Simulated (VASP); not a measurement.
# Sr (Fm-3m) in VASP: single point with r2SCAN

Aim: the single point of Sr with r2SCAN.

Program: VASP 6.6.1. These are calculated values, not measurements. Logs are shortened: lines on timing, memory, paths and dates and some standing lists are left out, and cuts for length are marked.

### 1 The cell of the first run

It takes space group Fm-3m (No. 225, cubic). Conventional cell: a = 6.067 Å, b = 6.067 Å, c = 6.067 Å, α = 90.00°, β = 90.00°, γ = 90.00°. Within 5.6 Å of Sr (site symmetry m-3m) lie 12 Sr at 4.29 Å.

### 2 Single point, r2SCAN

Contents of POSCAR:

```
Sr
1.0
    0.0000000000      3.0336031300      3.0336031300
    3.0336031300      0.0000000000      3.0336031300
    3.0336031300      3.0336031300      0.0000000000
Sr
1
Direct
    0.0000000000      0.0000000000      0.0000000000
```

Contents of INCAR.step1:

```
PREC = Accurate
ENCUT = 550
ISMEAR = 0
SIGMA = 0.1
LREAL = False
LASPH = True
NELM = 120
NBANDS = 11
GGA = PE
ALGO = Normal
EDIFF = 1E-5
LWAVE = True
LCHARG = False
GGA_COMPAT = False
```

Contents of INCAR.step2:

```
PREC = Accurate
ENCUT = 550
EDIFF = 1E-6
ISMEAR = 0
SIGMA = 0.1
LREAL = False
LASPH = True
NELM = 120
ALGO = Normal
ISIF = 2
LWAVE = False
LCHARG = False
METAGGA = R2SCAN
LMIXTAU = True
NBANDS = 11
ISTART = 1
GGA_COMPAT = False
```

Contents of KPOINTS:

```
Automatic mesh
0
Gamma
  6 6 6
```

Potentials or basis: VASP PAW PBE potentials, release 64 (Sr_sv).

On the command line:

```console
> cat potpaw_PBE.64/Sr_sv/POTCAR > POTCAR
> cp INCAR.step1 INCAR
> mpirun -np 1 vasp_std > vasp.out
> cp INCAR.step2 INCAR
> mpirun -np 1 vasp_std > vasp.out
```

OUTCAR:

```text
PREC = Accurate
   ENCUT = 550
   EDIFF = 1E-6
   ISMEAR = 0
   LREAL = False
   LASPH = True
   NELM = 120
   ISIF = 2
   METAGGA = R2SCAN
   ISTART = 1

 ion  position               nearest neighbor table
   1  0.000  0.000  0.000-

  LATTYP: Found a face centered cubic cell.
 ALAT       =     6.0672062600

  Lattice vectors:

 A1 = (   0.0000000000,   3.0336031300,   3.0336031300)
 A2 = (   3.0336031300,   0.0000000000,   3.0336031300)
 A3 = (   3.0336031300,   3.0336031300,   0.0000000000)

Analysis of symmetry for initial positions (statically):
=====================================================================
 Subroutine PRICEL returns:
 Original cell was already a primitive cell.

 Routine SETGRP: Setting up the symmetry group for a
 face centered cubic supercell.

 Subroutine GETGRP returns: Found 48 space group operations
 (whereof 48 operations were pure point group operations)
 out of a pool of 48 trial point group operations.

The static configuration has the point symmetry O_h .

Analysis of symmetry for dynamics (positions and initial velocities):
=====================================================================
 Subroutine PRICEL returns:
 Original cell was already a primitive cell.

 Routine SETGRP: Setting up the symmetry group for a
 face centered cubic supercell.

 Subroutine GETGRP returns: Found 48 space group operations
 (whereof 48 operations were pure point group operations)
 out of a pool of 48 trial point group operations.

The dynamic configuration has the point symmetry O_h .

 Subroutine INISYM returns: Found 48 space group operations
 (whereof 48 operations are pure point group operations),
 and found     1 'primitive' translations

----------------------------------------------------------------------------------------

                                     Primitive cell

  volume of cell :      55.8350

  direct lattice vectors                    reciprocal lattice vectors
     0.000000000  3.033603130  3.033603130    -0.164820505  0.164820505  0.164820505
     3.033603130  0.000000000  3.033603130     0.164820505 -0.164820505  0.164820505
     3.033603130  3.033603130  0.000000000     0.164820505  0.164820505 -0.164820505

  length of vectors
     4.290162689  4.290162689  4.290162689     0.285477489  0.285477489  0.285477489

  position of ions in fractional coordinates (direct lattice)
     0.000000000  0.000000000  0.000000000

  ion indices of the primitive-cell ions
   primitive index   ion index
                 1           1

----------------------------------------------------------------------------------------

 KPOINTS: Automatic mesh

Automatic generation of k-mesh.
 Grid dimensions read from file:
 generate k-points for:    6    6    6

 Generating k-lattice:

  Cartesian coordinates                     Fractional coordinates (reciprocal lattice)
    -0.027470084  0.027470084  0.027470084     0.166666667  0.000000000  0.000000000
     0.027470084 -0.027470084  0.027470084     0.000000000  0.166666667  0.000000000
     0.027470084  0.027470084 -0.027470084     0.000000000  0.000000000  0.166666667

  Length of vectors
     0.047579581  0.047579581  0.047579581

  Shift w.r.t. Gamma in fractional coordinates (k-lattice)
     0.000000000  0.000000000  0.000000000

 Subroutine IBZKPT returns following result:
 ===========================================

 Found     16 irreducible k-points:

 Following reciprocal coordinates:
            Coordinates               Weight
  0.000000  0.000000  0.000000      1.000000
  0.166667  0.000000  0.000000      8.000000
  0.333333  0.000000  0.000000      8.000000
  0.500000  0.000000  0.000000      4.000000
  0.166667  0.166667  0.000000      6.000000
  0.333333  0.166667  0.000000     24.000000
[... 8 lines left out ...]
 -0.333333  0.333333  0.166667     24.000000
 -0.333333  0.500000  0.166667     12.000000
   k-points           NKPTS =     16   k-points in BZ     NKDIM =     16   number of bands    NBANDS=     11
   number of dos      NEDOS =    301   number of ions     NIONS =      1
   total plane-waves  NPLWV =  46656
   dimension x,y,z NGX =    36 NGY =   36 NGZ =   36
   dimension x,y,z NGXF=    72 NGYF=   72 NGZF=   72
   ions per type =               1
   NGX,Y,Z   is equivalent  to a cutoff of  13.95, 13.95, 13.95 a.u.
   NGXF,Y,Z  is equivalent  to a cutoff of  27.90, 27.90, 27.90 a.u.
 SYSTEM =  unknown system
   PREC   = accura    normal or accurate (medium, high low for compatibility)
   ISTART =      1    job   : 0-new  1-cont  2-samecut
   ICHARG =      0    charge: 1-file 2-atom 10-const
   ISPIN  =      1    spin polarized calculation?
   LNONCOLLINEAR =      F non collinear calculations
   LSORBIT =      F    spin-orbit coupling
   LASPH  =      T    aspherical Exc in radial PAW
   ENCUT  =  550.0 eV  40.42 Ry    6.36 a.u.   8.20  8.20  8.20*2*pi/ulx,y,z
   NELM   =    120;   NELMIN=  2; NELMDL=  0     # of ELM steps
   EDIFF  = 0.1E-05   stopping-criterion for ELM
   LREAL  =      F    real-space projection
   EDIFFG = 0.1E-04   stopping-criterion for IOM
   NSW    =      0    number of steps for IOM
   IBRION =     -1    ionic relax: 0-MD 1-quasi-New 2-CG
   NFREE  =      0    steps in history (QN), initial steepest desc. (CG)
   ISIF   =      2    stress and relaxation
   ISYM   =      2    0-nonsym 1-usesym 2-fastsym
   POTIM  = 0.5000    time-step for ionic-motion
   TEBEG  =    0.0;   TEEND  =   0.0 temperature during run
   PSTRESS=    0.0 pullay stress
   NELECT =      10.0000    total number of electrons
   NUPDOWN=      -1.0000    fix difference up-down
   EMIN   =  10.00;   EMAX   =-10.00  energy-range for DOS
   EFERMI =   0.00;   METHOD = LEGACY
   ISMEAR =     0;   SIGMA  =   0.10  broadening in eV -4-tet -1-fermi 0-gaus
   EFERMI_NEDOS =   21; number of points for ismear=-14 and -15
   IALGO  =     38    algorithm
   IMIX   =      4    mixing-type and parameters
     AMIX     =   0.40;   BMIX     =  1.00
     AMIX_MAG =   1.60;   BMIX_MAG =  1.00
  volume/ion in A,a.u.               =      55.83       376.79
  Fermi-wavevector in a.u.,A,eV,Ry     =   0.922797  1.743833 11.586094  0.851554
  Thomas-Fermi vector in A             =   2.048363
   LORBIT       =      0    0 simple, 1 ext, 2 COOP (PROOUT), +10 PAW based schemes
   METAGGA = R2SCAN    functional components
   LHFCALC =     F    Hartree Fock is set to
   AEXX    =    0.0000 exact exchange contribution
   IVDW    =     0    specifies the selected vdW correction
   LEPSILON=     F    determine dielectric tensor
   LRPA    =     F    only Hartree local field effects (RPA)
 non-spin polarized calculation
 Gauss-broadening in eV      SIGMA  =   0.10
  energy-cutoff  :      550.00
  volume of cell :       55.83
 maximum number of plane-waves:      1660
 NGX is ok and might be reduce to    36

 number of electron      10.0000000 magnetization

 Free energy of the ion-electron system (eV)
  ---------------------------------------------------
  ext. energy  EPLUGINS =         0.00000000
  ---------------------------------------------------
  free energy    TOTEN  =       -15.07939901 eV

  energy without entropy =      -15.06634415  energy(sigma->0) =      -15.07287158

 E-fermi :   1.5750     XC(G=0):  -7.7389

 val. band max:        1.5567086391   @ k =  -0.3333   0.3333   0.1667
 cond. band min:       1.6225307090   @ k =  -0.3333   0.3333   0.1667
 fundamental gap:      0.0658220699
 Fermi energy:         1.5750030731

 k-point     1 :       0.0000    0.0000    0.0000
  band No.  band energies     occupation
      1     -36.4990      2.00000
      2     -17.7607      2.00000
      3     -17.7607      2.00000
      4     -17.7607      2.00000
      5      -2.2513      2.00000
      6       4.2403      0.00000
      7       4.2403      0.00000
      8       4.2403      0.00000
      9       5.7564      0.00000
     10       5.7564      0.00000
     11       9.0204      0.00000

 k-point     2 :       0.1667    0.0000    0.0000
  band No.  band energies     occupation
      1     -36.4954      2.00000
      2     -17.8101      2.00000
      3     -17.7672      2.00000
      4     -17.7672      2.00000
      5      -1.7974      2.00000
      6       3.5662      0.00000
      7       4.3967      0.00000
      8       4.3967      0.00000
      9       5.5684      0.00000
     10       5.5684      0.00000
     11       9.5451      0.00000

 k-point     3 :       0.3333    0.0000    0.0000
  band No.  band energies     occupation
      1     -36.4884      2.00000
      2     -17.9069      2.00000
      3     -17.7802      2.00000
      4     -17.7802      2.00000
      5      -0.6077      2.00000
      6       2.4236      0.00000
      7       4.2304      0.00000
      8       4.2304      0.00000
      9       6.1089      0.00000
     10       6.1089      0.00000
     11       8.1993      0.00000

 k-point     4 :       0.5000    0.0000    0.0000
  band No.  band energies     occupation
      1     -36.4848      2.00000
      2     -17.9543      2.00000
      3     -17.7867      2.00000
      4     -17.7867      2.00000
      5       0.4999      2.00000
      6       1.5065      1.66734
      7       4.0393      0.00000
      8       4.0393      0.00000
      9       6.8253      0.00000
     10       6.8253      0.00000
     11       7.7378      0.00000

 k-point     5 :       0.1667    0.1667    0.0000
  band No.  band energies     occupation
      1     -36.4943      2.00000
      2     -17.8086      2.00000
      3     -17.7782      2.00000
      4     -17.7782      2.00000
      5      -1.6488      2.00000
      6       3.4540      0.00000
      7       4.5299      0.00000
      8       4.5299      0.00000
      9       4.7586      0.00000
     10       5.9855      0.00000
     11      10.4757      0.00000
[... 99 lines left out ...]
 k-point    13 :       0.5000    0.5000    0.0000
  band No.  band energies     occupation
      1     -36.4802      2.00000
      2     -17.9425      2.00000
      3     -17.8305      2.00000
      4     -17.8305      2.00000
      5       0.9719      2.00000
      6       2.0567      0.00000
      7       2.5661      0.00000
      8       6.8196      0.00000
      9       7.1376      0.00000
     10       7.1384      0.00000
     11       7.1918      0.00000

 k-point    14 :       0.5000    0.3333    0.1667
  band No.  band energies     occupation
      1     -36.4837      2.00000
      2     -17.9048      2.00000
      3     -17.8387      2.00000
      4     -17.8034      2.00000
      5       0.3419      2.00000
      6       2.3965      0.00000
      7       2.8827      0.00000
      8       4.8581      0.00000
      9       5.7331      0.00000
     10       7.1088      0.00000
     11       7.9828      0.00000

 k-point    15 :      -0.3333    0.3333    0.1667
  band No.  band energies     occupation
      1     -36.4813      2.00000
      2     -17.9105      2.00000
      3     -17.8621      2.00000
      4     -17.8143      2.00000
      5       1.5567      1.20415
      6       1.6225      0.50149
      7       2.6807      0.00000
      8       4.5619      0.00000
      9       6.2416      0.00000
     10       7.2378      0.00000
     11       7.2960      0.00000

 k-point    16 :      -0.3333    0.5000    0.1667
  band No.  band energies     occupation
      1     -36.4802      2.00000
      2     -17.9147      2.00000
      3     -17.8587      2.00000
      4     -17.8320      2.00000
      5       1.4375      1.94821
      6       2.1403      0.00000
      7       2.3901      0.00000
      8       4.6577      0.00000
      9       7.1418      0.00000
     10       7.3690      0.00000
     11       7.4601      0.00000

------------------------ aborting loop because EDIFF is reached ----------------------------------------

  FORCE on cell =-STRESS in cart. coord.  units (eV):
  Direction    XX          YY          ZZ          XY          YZ          ZX
  --------------------------------------------------------------------------------------
  -------------------------------------------------------------------------------------
  Total        0.0622065      0.0622065      0.0622065      0.0000000      0.0000000      0.0000000
  in kB        1.7850085      1.7850085      1.7850085      0.0000000      0.0000000      0.0000000
  external PRESSURE =       1.7850085 kB  Pullay stress =       0.0000000 kB

 VOLUME and BASIS-vectors are now :
 -----------------------------------------------------------------------------
  energy-cutoff  :      550.00
  volume of cell :       55.83
      direct lattice vectors                 reciprocal lattice vectors
     0.000000000  3.033603130  3.033603130    -0.164820505  0.164820505  0.164820505
     3.033603130  0.000000000  3.033603130     0.164820505 -0.164820505  0.164820505
     3.033603130  3.033603130  0.000000000     0.164820505  0.164820505 -0.164820505

 POSITION                                       TOTAL-FORCE (eV/Angst)
 -----------------------------------------------------------------------------------
      0.00000      0.00000      0.00000        -0.000000      0.000000     -0.000000
 -----------------------------------------------------------------------------------
    total drift:                               -0.000000      0.000000      0.000000

  FREE ENERGIE OF THE ION-ELECTRON SYSTEM (eV)
  ---------------------------------------------------
  free  energy   TOTEN  =       -15.0793990082 eV

  energy  without entropy=      -15.0663441535  energy(sigma->0) =      -15.07287158
```

Run time: 46 s. Hardware: 1 thread of Intel Xeon (Emerald Rapids), shared host; peak memory 0.21 GiB.

Results:

| Quantity | Value |
| --- | --- |
| Free energy | -15.0794 eV |
| Pressure | 0.2 GPa |
| Band gap on the k mesh | zero (bands 5 and 6 overlap by 0.05 eV) |

Caveat: the PAW data sets were made with another functional, which shifts forces and pressure a little.

The gap in the log of VASP goes by the Fermi energy; the results here count the filled bands.